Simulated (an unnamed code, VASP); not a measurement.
Two plane-wave programs on Cl

```
CELL_PARAMETERS angstrom
3.14500 -2.25000 0.00000
3.14500 2.25000 0.00000
0.00000 0.00000 8.21000
ATOMIC_POSITIONS crystal
Cl 0.37000 0.63000 0.40000
Cl 0.13000 0.87000 0.90000
Cl 0.63000 0.37000 0.60000
Cl 0.87000 0.13000 0.10000
```

Alike in both runs: task relaxation of cell and atoms; functional BLYP; k mesh 7 × 7 × 4; occupations fermi-dirac, width 0.05 eV; no spin polarisation.

|  | VASP | unnamed code |
| --- | --- | --- |
| version | VASP 6.6.1 | unnamed code |
| potentials or method | VASP PAW PBE potentials, release 64 (Cl) | unnamed-code PAW |
| plane-wave cutoff (eV) | 600 | 420 |
| valence electrons in the cell | 28 | 28 |

|  | VASP | unnamed code | unnamed code less VASP |
| --- | --- | --- | --- |
| relaxed volume (Å³/atom) | 42.86 | 55.22 | +12.360 |
| relaxed cell length with the largest relative difference (Å) | 4.941 | 6.030 | +1.0889 |

VASP's potentials were made for PBE, not for BLYP. One of these differences is far larger than is usual between the two programs; its cause wasn't traced.

Noted on VASP's run: the volume moved by over 15 %. Noted on the unnamed code's run: the volume moved by over 15 %; odd divisions of the mesh miss points on the zone boundary, where band edges often lie, so the gap on the mesh can be too wide; the plane-wave basis is chosen anew once the cell has moved, so the energies of steps on either side of that aren't comparable.

How long it took:

|  | VASP | unnamed code |
| --- | --- | --- |
| wall time | not given | 74 s |
| run on | 1 core | 2 threads |
| processor | Intel Xeon Platinum 8259CL (Skylake/Cascade Lake) | Arm Neoverse V1 |
| launch command | `mpirun -np 1 vasp_std > vasp.out` | `dft run input.yaml --threads 2 --pin off --max-ram 5632MiB --backend cpu --events-out ev --progress --plain --runs-dir out` |

Each time is that of a single run on a shared host, so it is rough. The unnamed code's time covers its whole relaxation, of 24 steps. The unnamed code was a development build. These times show the scale of the cost.
